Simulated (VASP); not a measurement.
# W3O (P4_2/mmc) in VASP: single point with PBE

Aim: the single point of W3O with PBE.

Program: VASP 6.6.1. These are calculated values, not measurements. Logs are shortened: lines on timing, memory, paths and dates and some standing lists are left out, and cuts for length are marked.

## (1) The cell of the first run

The structure is tetragonal, space group P4_2/mmc (No. 131). The conventional cell has a = 5.080 Å, b = 5.080 Å, c = 5.275 Å, α = 90.00°, β = 90.00°, γ = 90.00°. Within 3.4 Å of W (site symmetry m2m) lie 10 W at 2.54 to 3.19 Å and 4 O at 2.84 to 2.93 Å. W (site symmetry -4m2) has 10 W at 2.64 to 3.13 Å and 4 O at 2.86 Å within 3.5 Å. O (site symmetry mmm) has 12 W at 2.84 to 2.93 Å within 3.7 Å.

## (2) Single point, PBE (strain +0.040 along x and y, +0.080 along z)

INCAR

```
SYSTEM = W3O
ALGO = Normal ; EDIFF = 1E-6
ENCUT = 520 ; GGA = PE
ISIF = 2 ; ISMEAR = 0
LASPH = .True. ; LCHARG = .True.
LELF = .True. ; LREAL = .False.
LVHAR = .True. ; LWAVE = .False.
NBANDS = 58 ; NELM = 100
PREC = Accurate ; SIGMA = 0.15
```

KPOINTS

```
k-points
0
Gamma
  8 8 8
  0 0 0
```

POSCAR

```
W3O
1.0
    5.0798829854      0.0000000000      0.0000000000
    0.0000000000      5.0798829854      0.0000000000
    0.0000000000      0.0000000000      5.2752631002
W O
6 2
Direct
    0.5000000000      0.7500000000      0.0000000000
    0.0000000000      0.5000000000      0.7500000000
    0.2500000000      0.0000000000      0.5000000000
    0.5000000000      0.2500000000      0.0000000000
    0.0000000000      0.5000000000      0.2500000000
    0.7500000000      0.0000000000      0.5000000000
    0.5000000000      0.5000000000      0.5000000000
    0.0000000000      0.0000000000      0.0000000000
```

Potentials or basis: VASP PAW PBE potentials, release 64 (W_sv, O).

Started as:

```bash
$ cat potpaw_PBE.64/W_sv/POTCAR potpaw_PBE.64/O/POTCAR > POTCAR
$ mpirun -np 1 vasp_std > vasp.out
```

OUTCAR:

```text
SYSTEM = W3O
   EDIFF = 1E-6
   ENCUT = 520
   GGA = PE
   ISIF = 2
   ISMEAR = 0
   LASPH = .True.
   LREAL = .False.
   NELM = 100
   PREC = Accurate

 ion  position               nearest neighbor table
   1  0.500  0.750  0.000-   4 2.54   4 2.54   5 3.13   2 3.13   2 3.13   5 3.13   6 3.19   3 3.19
                             6 3.19   3 3.19
   2  0.000  0.500  0.750-   5 2.64   5 2.64   4 3.13   1 3.13   6 3.13   3 3.13   3 3.13   6 3.13
                             1 3.13   4 3.13
   3  0.250  0.000  0.500-   6 2.54   6 2.54   2 3.13   2 3.13   5 3.13   5 3.13   4 3.19   1 3.19
                             4 3.19   1 3.19
   4  0.500  0.250  0.000-   1 2.54   1 2.54   5 3.13   2 3.13   2 3.13   5 3.13   6 3.19   3 3.19
                             6 3.19   3 3.19
   5  0.000  0.500  0.250-   2 2.64   2 2.64   3 3.13   4 3.13   6 3.13   1 3.13   3 3.13   6 3.13
                             1 3.13   4 3.13
   6  0.750  0.000  0.500-   3 2.54   3 2.54   5 3.13   2 3.13   5 3.13   2 3.13   4 3.19   4 3.19
                             1 3.19   1 3.19
   7  0.500  0.500  0.500-
   8  0.000  0.000  0.000-

  LATTYP: Found a simple tetragonal cell.
 ALAT       =     5.0798829854
 C/A-ratio  =     1.0384615385

  Lattice vectors:

 A1 = (   5.0798829854,   0.0000000000,   0.0000000000)
 A2 = (   0.0000000000,   5.0798829854,   0.0000000000)
 A3 = (   0.0000000000,   0.0000000000,   5.2752631002)

Analysis of symmetry for initial positions (statically):
=====================================================================
 Subroutine PRICEL returns:
 Original cell was already a primitive cell.

 Routine SETGRP: Setting up the symmetry group for a
 simple tetragonal supercell.

 Subroutine GETGRP returns: Found 16 space group operations
 (whereof  8 operations were pure point group operations)
 out of a pool of 16 trial point group operations.

The static configuration has the point symmetry D_2h.
 The point group associated with its full space group is D_4h.

Analysis of symmetry for dynamics (positions and initial velocities):
=====================================================================
 Subroutine PRICEL returns:
 Original cell was already a primitive cell.

 Routine SETGRP: Setting up the symmetry group for a
 simple tetragonal supercell.

 Subroutine GETGRP returns: Found 16 space group operations
 (whereof  8 operations were pure point group operations)
 out of a pool of 16 trial point group operations.

The dynamic configuration has the point symmetry D_2h.
 The point group associated with its full space group is D_4h.

 Subroutine INISYM returns: Found 16 space group operations
 (whereof  8 operations are pure point group operations),
 and found     1 'primitive' translations

----------------------------------------------------------------------------------------

                                     Primitive cell

  volume of cell :     136.1293

  direct lattice vectors                    reciprocal lattice vectors
     5.079882985  0.000000000  0.000000000     0.196854928  0.000000000  0.000000000
     0.000000000  5.079882985  0.000000000     0.000000000  0.196854928  0.000000000
     0.000000000  0.000000000  5.275263100     0.000000000  0.000000000  0.189564005

  length of vectors
     5.079882985  5.079882985  5.275263100     0.196854928  0.196854928  0.189564005

  position of ions in fractional coordinates (direct lattice)
     0.500000000  0.750000000  0.000000000
     0.000000000  0.500000000  0.750000000
     0.250000000  0.000000000  0.500000000
     0.500000000  0.250000000  0.000000000
     0.000000000  0.500000000  0.250000000
     0.750000000  0.000000000  0.500000000
     0.500000000  0.500000000  0.500000000
     0.000000000  0.000000000  0.000000000

  ion indices of the primitive-cell ions
   primitive index   ion index
                 1           1
                 2           2
                 3           3
                 4           4
                 5           5
                 6           6
                 7           7
                 8           8

----------------------------------------------------------------------------------------

 KPOINTS: k-points

Automatic generation of k-mesh.
 Grid dimensions read from file:
 generate k-points for:    8    8    8

 Generating k-lattice:

  Cartesian coordinates                     Fractional coordinates (reciprocal lattice)
     0.024606866  0.000000000  0.000000000     0.125000000  0.000000000  0.000000000
     0.000000000  0.024606866  0.000000000     0.000000000  0.125000000  0.000000000
     0.000000000  0.000000000  0.023695501     0.000000000  0.000000000  0.125000000

  Length of vectors
     0.024606866  0.024606866  0.023695501

  Shift w.r.t. Gamma in fractional coordinates (k-lattice)
     0.000000000  0.000000000  0.000000000

 Subroutine IBZKPT returns following result:
 ===========================================

 Found     75 irreducible k-points:

 Following reciprocal coordinates:
            Coordinates               Weight
  0.000000  0.000000  0.000000      1.000000
  0.125000  0.000000  0.000000      4.000000
  0.250000  0.000000  0.000000      4.000000
  0.375000  0.000000  0.000000      4.000000
  0.500000  0.000000  0.000000      2.000000
  0.125000  0.125000  0.000000      4.000000
[... 16 lines left out ...]
  0.375000  0.125000  0.125000     16.000000
  0.500000  0.125000  0.125000      8.000000
 [... further k-points ...]
   k-points           NKPTS =     75   k-points in BZ     NKDIM =     75   number of bands    NBANDS=     58
   number of dos      NEDOS =    301   number of ions     NIONS =      8
   total plane-waves  NPLWV =  64000
   dimension x,y,z NGX =    40 NGY =   40 NGZ =   40
   dimension x,y,z NGXF=    80 NGYF=   80 NGZF=   80
   ions per type =               6   2
   NGX,Y,Z   is equivalent  to a cutoff of  13.09, 13.09, 12.61 a.u.
   NGXF,Y,Z  is equivalent  to a cutoff of  26.18, 26.18, 25.21 a.u.
 SYSTEM =  W3O
   PREC   = accura    normal or accurate (medium, high low for compatibility)
   ISTART =      0    job   : 0-new  1-cont  2-samecut
   ICHARG =      2    charge: 1-file 2-atom 10-const
   ISPIN  =      1    spin polarized calculation?
   LNONCOLLINEAR =      F non collinear calculations
   LSORBIT =      F    spin-orbit coupling
   LASPH  =      T    aspherical Exc in radial PAW
   ENCUT  =  520.0 eV  38.22 Ry    6.18 a.u.   9.45  9.45  9.81*2*pi/ulx,y,z
   NELM   =    100;   NELMIN=  2; NELMDL= -5     # of ELM steps
   EDIFF  = 0.1E-05   stopping-criterion for ELM
   LREAL  =      F    real-space projection
   EDIFFG = 0.1E-04   stopping-criterion for IOM
   NSW    =      0    number of steps for IOM
   IBRION =     -1    ionic relax: 0-MD 1-quasi-New 2-CG
   NFREE  =      0    steps in history (QN), initial steepest desc. (CG)
   ISIF   =      2    stress and relaxation
   ISYM   =      2    0-nonsym 1-usesym 2-fastsym
   POTIM  = 0.5000    time-step for ionic-motion
   TEBEG  =    0.0;   TEEND  =   0.0 temperature during run
   PSTRESS=    0.0 pullay stress
   NELECT =      96.0000    total number of electrons
   NUPDOWN=      -1.0000    fix difference up-down
   EMIN   =  10.00;   EMAX   =-10.00  energy-range for DOS
   EFERMI =   0.00;   METHOD = LEGACY
   ISMEAR =     0;   SIGMA  =   0.15  broadening in eV -4-tet -1-fermi 0-gaus
   EFERMI_NEDOS =   21; number of points for ismear=-14 and -15
   IALGO  =     38    algorithm
   IMIX   =      4    mixing-type and parameters
     AMIX     =   0.40;   BMIX     =  1.00
     AMIX_MAG =   1.60;   BMIX_MAG =  1.00
  volume/ion in A,a.u.               =      17.02       114.83
  Fermi-wavevector in a.u.,A,eV,Ry     =   1.457185  2.753681 28.890454  2.123388
  Thomas-Fermi vector in A             =   2.574016
   LORBIT       =      0    0 simple, 1 ext, 2 COOP (PROOUT), +10 PAW based schemes
   GGA     = PE    functional components
   LHFCALC =     F    Hartree Fock is set to
   AEXX    =    0.0000 exact exchange contribution
   IVDW    =     0    specifies the selected vdW correction
   LEPSILON=     F    determine dielectric tensor
   LRPA    =     F    only Hartree local field effects (RPA)
 non-spin polarized calculation
 Gauss-broadening in eV      SIGMA  =   0.15
  energy-cutoff  :      520.00
  volume of cell :      136.13
 maximum number of plane-waves:      3711
 NGX is ok and might be reduce to    40

 number of electron      95.9999981 magnetization

 Free energy of the ion-electron system (eV)
  ---------------------------------------------------
  ext. energy  EPLUGINS =         0.00000000
  ---------------------------------------------------
  free energy    TOTEN  =       -78.99436365 eV

  energy without entropy =      -78.90993428  energy(sigma->0) =      -78.95214897

 E-fermi :   7.7764     XC(G=0): -12.2243

 val. band max:        7.7711864337   @ k =   0.5000   0.1250   0.3750
 cond. band min:       7.7798448964   @ k =   0.1250   0.1250   0.5000
 fundamental gap:      0.0086584627
 Fermi energy:         7.7763850776

 k-point     1 :       0.0000    0.0000    0.0000
  band No.  band energies     occupation
      1     -66.6845      2.00000
      2     -66.6414      2.00000
      3     -66.6316      2.00000
      4     -66.5885      2.00000
      5     -66.4962      2.00000
      6     -66.4962      2.00000
[... 50 lines left out ...]
     57      10.5138      0.00000
     58      10.6557      0.00000

 k-point     2 :       0.1250    0.0000    0.0000
  band No.  band energies     occupation
      1     -66.6838      2.00000
      2     -66.6399      2.00000
      3     -66.6284      2.00000
      4     -66.5885      2.00000
      5     -66.5017      2.00000
      6     -66.4962      2.00000
[... 50 lines left out ...]
     57      10.3293      0.00000
     58      10.6996      0.00000

 k-point     3 :       0.2500    0.0000    0.0000
  band No.  band energies     occupation
      1     -66.6824      2.00000
      2     -66.6390      2.00000
      3     -66.6154      2.00000
      4     -66.5885      2.00000
      5     -66.5171      2.00000
      6     -66.4962      2.00000
[... 1216 lines left out ...]
      3     -66.5947      2.00000
      4     -66.5912      2.00000
      5     -66.5402      2.00000
      6     -66.5017      2.00000
[... 50 lines left out ...]
     57       9.8088      0.00000
     58       9.9240      0.00000

 k-point    24 :       0.5000    0.1250    0.1250
  band No.  band energies     occupation
      1     -66.6770      2.00000
      2     -66.6341      2.00000
      3     -66.5922      2.00000
      4     -66.5675      2.00000
      5     -66.5668      2.00000
      6     -66.5017      2.00000
[... 50 lines left out ...]
     57       9.7050      0.00000
     58       9.8184      0.00000

 [... further k-points ...]
[... 5 lines left out ...]
  --------------------------------------------------------------------------------------
  -------------------------------------------------------------------------------------
  Total      -22.7629791    -22.7629791    -23.1810116      0.0000000      0.0000000      0.0000000
  in kB     -267.9095163   -267.9095163   -272.8295619      0.0000000      0.0000000      0.0000000
  external PRESSURE =    -269.5495315 kB  Pullay stress =       0.0000000 kB

 VOLUME and BASIS-vectors are now :
 -----------------------------------------------------------------------------
  energy-cutoff  :      520.00
  volume of cell :      136.13
      direct lattice vectors                 reciprocal lattice vectors
     5.079882985  0.000000000  0.000000000     0.196854928  0.000000000  0.000000000
     0.000000000  5.079882985  0.000000000     0.000000000  0.196854928  0.000000000
     0.000000000  0.000000000  5.275263100     0.000000000  0.000000000  0.189564005

 POSITION                                       TOTAL-FORCE (eV/Angst)
 -----------------------------------------------------------------------------------
      2.53994      3.80991      0.00000         0.000000     -0.378771     -0.000000
      0.00000      2.53994      3.95645        -0.000000      0.000000      0.000000
      1.26997      0.00000      2.63763        -0.378771      0.000000     -0.000000
      2.53994      1.26997      0.00000         0.000000      0.378771      0.000000
      0.00000      2.53994      1.31882        -0.000000      0.000000      0.000000
      3.80991      0.00000      2.63763         0.378771     -0.000000      0.000000
      2.53994      2.53994      2.63763         0.000000      0.000000      0.000000
      0.00000      0.00000      0.00000         0.000000      0.000000      0.000000
 -----------------------------------------------------------------------------------
    total drift:                                0.000000     -0.000000      0.000000

  FREE ENERGIE OF THE ION-ELECTRON SYSTEM (eV)
  ---------------------------------------------------
  free  energy   TOTEN  =       -78.9943636507 eV

  energy  without entropy=      -78.9099342838  energy(sigma->0) =      -78.95214897
```

Run time: 6.1 min. Hardware: 1 thread of Intel Xeon Platinum 8488C (Sapphire Rapids), shared host; peak memory 0.53 GiB.

Results:

```yaml
Free_energy: -78.9944 eV
Pressure: -27.0 GPa
Largest_force: 0.379 eV/Å
Band_gap_on_the_k_mesh: zero (bands 48 and 49 overlap by 0.87 eV)
```

Forces on the atoms (eV/Å):
```
W    0.000 -0.379  0.000
W    0.000  0.000  0.000
W   -0.379  0.000  0.000
W    0.000  0.379  0.000
W    0.000  0.000  0.000
W    0.379  0.000  0.000
O    0.000  0.000  0.000
O    0.000  0.000  0.000
```

Levels at points of the mesh, in eV from the Fermi level:
| k point | band 46 | band 47 | band 48 | band 49 | band 50 | band 51 |
| --- | --- | --- | --- | --- | --- | --- |
| (0.00, 0.00, 0.00) | -0.72 | -0.18 | 0.25 | 0.25 | 0.91 | 1.05 |
| (0.50, 0.00, 0.00) | -0.84 | 0.18 | 0.18 | 0.32 | 0.45 | 0.62 |
| (0.50, 0.50, 0.00) | -0.55 | -0.55 | -0.24 | -0.13 | -0.12 | -0.01 |
| (0.00, 0.00, 0.50) | -1.04 | 0.29 | 0.29 | 0.46 | 0.46 | 0.99 |
| (0.50, 0.00, 0.50) | -0.70 | -0.61 | -0.20 | -0.12 | -0.08 | -0.07 |
| (0.50, 0.50, 0.50) | -0.77 | -0.60 | -0.60 | -0.36 | -0.36 | 0.30 |

Caveat: the cell differs from its parent crystal (strain +0.040 along x and y, +0.080 along z); the cell stands under tension; spin-orbit coupling is left out, which moves the levels of the heavy elements.
